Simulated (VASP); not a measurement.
# MoSeS (g.b): single point with PBEsol+D4

Slab: MoSeS (g.b), a slab with vacuum.

```
CELL_PARAMETERS angstrom
3.15798 0.00000 0.00000
-1.57899 2.73489 0.00000
0.00000 0.00000 24.54000
ATOMIC_POSITIONS crystal
S 0.00000 0.00000 0.55650
Mo 0.33333 0.66667 0.61902
Se 0.00000 0.00000 0.68880
```

| Item | Value |
| --- | --- |
| Program | VASP 6.6.1 |
| Task | single point |
| Functional | PBEsol |
| Dispersion | D4 |
| Potentials or basis | VASP PAW PBE potentials, release 64 (S, Mo_sv, Se) |
| Cutoff | 400 eV |
| k mesh | 12 × 12 × 1 |
| Occupations | gaussian, width 0.04 eV |
| Spin | no spin polarisation |

* Largest force: 0.064 eV/Å
* Band gap on the k mesh: 1.69 eV, indirect (least direct gap 1.87 eV)
* Dispersion energy per atom: -0.183 eV

Forces on the atoms (eV/Å):
```
S    0.000  0.000 -0.064
Mo   0.000  0.000  0.019
Se   0.000  0.000  0.044
```

Levels at points of the mesh, in eV from the valence-band top:
```csv
k point,band 11,band 12,band 13,band 14,band 15,band 16
"(0.00, 0.00, 0.00)",-1.06,-1.06,-0.23,3.07,3.07,3.44
"(0.50, 0.00, 0.00)",-2.06,-0.69,-0.54,2.40,2.74,3.84
```

Run time: 2.8 min on 1 thread of AMD EPYC 7R13, on a shared host, peak memory 0.26 GiB.

Caveat: the PAW data sets were made with another functional, which shifts forces and pressure a little.
